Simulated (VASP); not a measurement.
# LiH (Fm-3m) in VASP: a series of runs

Runs on LiH. Level: PBE. Tasks: single point, relaxation of cell and atoms.

Everything below comes from runs of VASP 6.6.1. Logs are shortened: lines on timing, memory, paths and dates and some standing lists are left out, and cuts for length are marked.

### Step 1. The cell of the first run

It takes space group Fm-3m (No. 225, cubic). Conventional cell: a = 4.519 Å, b = 4.519 Å, c = 4.519 Å, α = 90.00°, β = 90.00°, γ = 90.00°. Within 3.0 Å of Li (site symmetry m-3m) lie 6 H at 2.26 Å. Within 3.0 Å of H (site symmetry m-3m) lie 6 Li at 2.26 Å.

### Step 2. Single point, PBE

Contents of INCAR:

```
SYSTEM = LiH
ALGO = Normal
EDIFF = 1E-6
ENCUT = 750
GGA = PE
GGA_COMPAT = .FALSE.
ISIF = 2
ISMEAR = 0
LASPH = .TRUE.
LCHARG = .FALSE.
LREAL = .FALSE.
LWAVE = .FALSE.
NBANDS = 9
NELM = 120
PREC = Accurate
SIGMA = 0.1
```

Contents of KPOINTS:

```
k-points
0
G
  8 8 8
  0 0 0
```

Contents of POSCAR:

```
LiH
1.0
    0.0000000000      2.2594073064      2.2594073064
    2.2594073064      0.0000000000      2.2594073064
    2.2594073064      2.2594073064      0.0000000000
Li H
1 1
Direct
    0.0000000000      0.0000000000      0.0000000000
    0.5000000000      0.5000000000      0.5000000000
```

Potentials or basis: VASP PAW PBE potentials, release 64 (Li_sv, H).

Command:

```console
$ cat potpaw_PBE.64/Li_sv/POTCAR potpaw_PBE.64/H/POTCAR > POTCAR
$ mpirun -np 1 vasp_std > vasp.out
```

OUTCAR:

```text
SYSTEM = LiH
   EDIFF = 1E-6
   ENCUT = 750
   GGA = PE
   ISIF = 2
   ISMEAR = 0
   LASPH = .TRUE.
   LREAL = .FALSE.
   NELM = 120
   PREC = Accurate

 ion  position               nearest neighbor table
   1  0.000  0.000  0.000-
   2  0.500  0.500  0.500-

  LATTYP: Found a face centered cubic cell.
 ALAT       =     4.5188146128

  Lattice vectors:

 A1 = (   0.0000000000,   2.2594073064,   2.2594073064)
 A2 = (   2.2594073064,   0.0000000000,   2.2594073064)
 A3 = (   2.2594073064,   2.2594073064,   0.0000000000)

Analysis of symmetry for initial positions (statically):
=====================================================================
 Subroutine PRICEL returns:
 Original cell was already a primitive cell.

 Routine SETGRP: Setting up the symmetry group for a
 face centered cubic supercell.

 Subroutine GETGRP returns: Found 48 space group operations
 (whereof 48 operations were pure point group operations)
 out of a pool of 48 trial point group operations.

The static configuration has the point symmetry O_h .

Analysis of symmetry for dynamics (positions and initial velocities):
=====================================================================
 Subroutine PRICEL returns:
 Original cell was already a primitive cell.

 Routine SETGRP: Setting up the symmetry group for a
 face centered cubic supercell.

 Subroutine GETGRP returns: Found 48 space group operations
 (whereof 48 operations were pure point group operations)
 out of a pool of 48 trial point group operations.

The dynamic configuration has the point symmetry O_h .

 Subroutine INISYM returns: Found 48 space group operations
 (whereof 48 operations are pure point group operations),
 and found     1 'primitive' translations

----------------------------------------------------------------------------------------

                                     Primitive cell

  volume of cell :      23.0682

  direct lattice vectors                    reciprocal lattice vectors
     0.000000000  2.259407306  2.259407306    -0.221296974  0.221296974  0.221296974
     2.259407306  0.000000000  2.259407306     0.221296974 -0.221296974  0.221296974
     2.259407306  2.259407306  0.000000000     0.221296974  0.221296974 -0.221296974

  length of vectors
     3.195284456  3.195284456  3.195284456     0.383297603  0.383297603  0.383297603

  position of ions in fractional coordinates (direct lattice)
     0.000000000  0.000000000  0.000000000
     0.500000000  0.500000000  0.500000000

  ion indices of the primitive-cell ions
   primitive index   ion index
                 1           1
                 2           2

----------------------------------------------------------------------------------------

 KPOINTS: k-points

Automatic generation of k-mesh.
 Grid dimensions read from file:
 generate k-points for:    8    8    8

 Generating k-lattice:

  Cartesian coordinates                     Fractional coordinates (reciprocal lattice)
    -0.027662122  0.027662122  0.027662122     0.125000000  0.000000000  0.000000000
     0.027662122 -0.027662122  0.027662122     0.000000000  0.125000000  0.000000000
     0.027662122  0.027662122 -0.027662122     0.000000000  0.000000000  0.125000000

  Length of vectors
     0.047912200  0.047912200  0.047912200

  Shift w.r.t. Gamma in fractional coordinates (k-lattice)
     0.000000000  0.000000000  0.000000000

 Subroutine IBZKPT returns following result:
 ===========================================

 Found     29 irreducible k-points:

 Following reciprocal coordinates:
            Coordinates               Weight
  0.000000  0.000000  0.000000      1.000000
  0.125000  0.000000  0.000000      8.000000
  0.250000  0.000000  0.000000      8.000000
  0.375000  0.000000  0.000000      8.000000
  0.500000  0.000000  0.000000      4.000000
  0.125000  0.125000  0.000000      6.000000
[... 16 lines left out ...]
  0.500000  0.250000  0.125000     48.000000
 -0.375000  0.250000  0.125000     24.000000
 [... further k-points ...]
   k-points           NKPTS =     29   k-points in BZ     NKDIM =     29   number of bands    NBANDS=      9
   number of dos      NEDOS =    301   number of ions     NIONS =      2
   total plane-waves  NPLWV =  27000
   dimension x,y,z NGX =    30 NGY =   30 NGZ =   30
   dimension x,y,z NGXF=    60 NGYF=   60 NGZF=   60
   ions per type =               1   1
   NGX,Y,Z   is equivalent  to a cutoff of  15.61, 15.61, 15.61 a.u.
   NGXF,Y,Z  is equivalent  to a cutoff of  31.22, 31.22, 31.22 a.u.
 SYSTEM =  LiH
   PREC   = accura    normal or accurate (medium, high low for compatibility)
   ISTART =      0    job   : 0-new  1-cont  2-samecut
   ICHARG =      2    charge: 1-file 2-atom 10-const
   ISPIN  =      1    spin polarized calculation?
   LNONCOLLINEAR =      F non collinear calculations
   LSORBIT =      F    spin-orbit coupling
   LASPH  =      T    aspherical Exc in radial PAW
   ENCUT  =  750.0 eV  55.12 Ry    7.42 a.u.   7.14  7.14  7.14*2*pi/ulx,y,z
   NELM   =    120;   NELMIN=  2; NELMDL= -5     # of ELM steps
   EDIFF  = 0.1E-05   stopping-criterion for ELM
   LREAL  =      F    real-space projection
   EDIFFG = 0.1E-04   stopping-criterion for IOM
   NSW    =      0    number of steps for IOM
   IBRION =     -1    ionic relax: 0-MD 1-quasi-New 2-CG
   NFREE  =      0    steps in history (QN), initial steepest desc. (CG)
   ISIF   =      2    stress and relaxation
   ISYM   =      2    0-nonsym 1-usesym 2-fastsym
   POTIM  = 0.5000    time-step for ionic-motion
   TEBEG  =    0.0;   TEEND  =   0.0 temperature during run
   PSTRESS=    0.0 pullay stress
   NELECT =       4.0000    total number of electrons
   NUPDOWN=      -1.0000    fix difference up-down
   EMIN   =  10.00;   EMAX   =-10.00  energy-range for DOS
   EFERMI =   0.00;   METHOD = LEGACY
   ISMEAR =     0;   SIGMA  =   0.10  broadening in eV -4-tet -1-fermi 0-gaus
   EFERMI_NEDOS =   21; number of points for ismear=-14 and -15
   IALGO  =     38    algorithm
   IMIX   =      4    mixing-type and parameters
     AMIX     =   0.40;   BMIX     =  1.00
     AMIX_MAG =   1.60;   BMIX_MAG =  1.00
  volume/ion in A,a.u.               =      11.53        77.84
  Fermi-wavevector in a.u.,A,eV,Ry     =   0.912901  1.725133 11.338933  0.833388
  Thomas-Fermi vector in A             =   2.037350
   LORBIT       =      0    0 simple, 1 ext, 2 COOP (PROOUT), +10 PAW based schemes
   GGA     = PE    functional components
   LHFCALC =     F    Hartree Fock is set to
   AEXX    =    0.0000 exact exchange contribution
   IVDW    =     0    specifies the selected vdW correction
   LEPSILON=     F    determine dielectric tensor
   LRPA    =     F    only Hartree local field effects (RPA)
 non-spin polarized calculation
 Gauss-broadening in eV      SIGMA  =   0.10
  energy-cutoff  :      750.00
  volume of cell :       23.07
 maximum number of plane-waves:      1090
 NGX is ok and might be reduce to    30
   NGX = 15   NGY = 15   NGZ = 15

 number of electron       4.0000002 magnetization

 Free energy of the ion-electron system (eV)
  ---------------------------------------------------
  ext. energy  EPLUGINS =         0.00000000
  ---------------------------------------------------
  free energy    TOTEN  =        -5.92347020 eV

  energy without entropy =       -5.92347020  energy(sigma->0) =       -5.92347020

 E-fermi :  -0.7468     XC(G=0):  -7.4218

 val. band max:       -1.3006616201   @ k =   0.5000   0.5000   0.0000
 cond. band min:       1.8423575275   @ k =   0.5000   0.5000   0.0000
 fundamental gap:      3.1430191476
 Fermi energy:        -0.7468465634

 k-point     1 :       0.0000    0.0000    0.0000
  band No.  band energies     occupation
      1     -46.1219      2.00000
      2      -5.4694      2.00000
      3      10.7035      0.00000
      4      13.2556      0.00000
      5      13.2556      0.00000
      6      13.2556      0.00000
      7      17.3794      0.00000
      8      17.3794      0.00000
      9      17.3794      0.00000

 k-point     2 :       0.1250    0.0000    0.0000
  band No.  band energies     occupation
      1     -46.1203      2.00000
      2      -5.2321      2.00000
      3       9.4931      0.00000
      4      11.9472      0.00000
      5      12.8704      0.00000
      6      12.8704      0.00000
      7      16.8988      0.00000
      8      18.2203      0.00000
      9      18.2203      0.00000

 k-point     3 :       0.2500    0.0000    0.0000
  band No.  band energies     occupation
      1     -46.1165      2.00000
      2      -4.5545      2.00000
      3       6.6025      0.00000
      4      10.6307      0.00000
      5      12.3562      0.00000
      6      12.3562      0.00000
      7      16.8841      0.00000
      8      16.8841      0.00000
      9      17.8483      0.00000

 k-point     4 :       0.3750    0.0000    0.0000
  band No.  band energies     occupation
      1     -46.1127      2.00000
      2      -3.6143      2.00000
      3       3.9877      0.00000
      4       9.8506      0.00000
      5      12.1758      0.00000
      6      12.1758      0.00000
      7      15.2055      0.00000
      8      15.2055      0.00000
      9      19.3039      0.00000

 k-point     5 :       0.5000    0.0000    0.0000
  band No.  band energies     occupation
      1     -46.1111      2.00000
      2      -3.0593      2.00000
      3       2.8468      0.00000
      4       9.5818      0.00000
      5      12.2049      0.00000
      6      12.2049      0.00000
      7      14.5383      0.00000
      8      14.5383      0.00000
      9      20.1913      0.00000

 k-point     6 :       0.1250    0.1250    0.0000
  band No.  band energies     occupation
      1     -46.1198      2.00000
      2      -5.1493      2.00000
      3       9.5504      0.00000
      4      11.6194      0.00000
      5      11.6194      0.00000
      6      13.7855      0.00000
      7      14.7488      0.00000
      8      18.6700      0.00000
      9      19.7083      0.00000
[... 169 lines left out ...]
 k-point    21 :       0.5000    0.5000    0.0000
  band No.  band energies     occupation
      1     -46.1077      2.00000
      2      -1.3007      2.00000
      3       1.8424      0.00000
      4       7.8806      0.00000
      5       7.8806      0.00000
      6      10.6428      0.00000
      7      11.5370      0.00000
      8      26.4636      0.00000
      9      26.4637      0.00000

 k-point    22 :       0.3750    0.2500    0.1250
  band No.  band energies     occupation
      1     -46.1137      2.00000
      2      -3.9232      2.00000
      3       6.3493      0.00000
      4       7.5739      0.00000
      5      10.3361      0.00000
      6      12.7971      0.00000
      7      15.3752      0.00000
      8      18.0122      0.00000
      9      20.7407      0.00000

 k-point    23 :       0.5000    0.2500    0.1250
  band No.  band energies     occupation
      1     -46.1107      2.00000
      2      -2.9694      2.00000
      3       4.2848      0.00000
      4       6.4574      0.00000
      5       9.7063      0.00000
      6      12.2460      0.00000
      7      16.9471      0.00000
      8      18.4709      0.00000
      9      20.3973      0.00000

 k-point    24 :      -0.3750    0.2500    0.1250
  band No.  band energies     occupation
      1     -46.1094      2.00000
      2      -2.3978      2.00000
      3       3.1821      0.00000
      4       6.2177      0.00000
      5       9.4609      0.00000
      6      11.9807      0.00000
      7      17.3582      0.00000
      8      19.7158      0.00000
      9      20.7939      0.00000

 [... further k-points ...]
[... 5 lines left out ...]
  --------------------------------------------------------------------------------------
  -------------------------------------------------------------------------------------
  Total       -1.0449239     -1.0449239     -1.0449239     -0.0000000     -0.0000000      0.0000000
  in kB      -72.5741028    -72.5741028    -72.5741028     -0.0000000     -0.0000000      0.0000000
  external PRESSURE =     -72.5741028 kB  Pullay stress =       0.0000000 kB

 VOLUME and BASIS-vectors are now :
 -----------------------------------------------------------------------------
  energy-cutoff  :      750.00
  volume of cell :       23.07
      direct lattice vectors                 reciprocal lattice vectors
     0.000000000  2.259407306  2.259407306    -0.221296974  0.221296974  0.221296974
     2.259407306  0.000000000  2.259407306     0.221296974 -0.221296974  0.221296974
     2.259407306  2.259407306  0.000000000     0.221296974  0.221296974 -0.221296974

 POSITION                                       TOTAL-FORCE (eV/Angst)
 -----------------------------------------------------------------------------------
      0.00000      0.00000      0.00000         0.000000      0.000000     -0.000000
      2.25941      2.25941      2.25941         0.000000      0.000000      0.000000
 -----------------------------------------------------------------------------------
    total drift:                               -0.000000      0.000000      0.000000

  FREE ENERGIE OF THE ION-ELECTRON SYSTEM (eV)
  ---------------------------------------------------
  free  energy   TOTEN  =        -5.9234702001 eV

  energy  without entropy=       -5.9234702001  energy(sigma->0) =       -5.92347020
```

It took 7.6 s on 1 thread of AMD EPYC 7R13 (Zen 3), shared host; peak memory 0.13 GiB.

What came out:

```yaml
Free_energy: -5.9235 eV
Pressure: -7.3 GPa
Band_gap_on_the_k_mesh: 3.14 eV
```

Caveat: the cell stands under tension.

(Continued in part 2 of 2.)
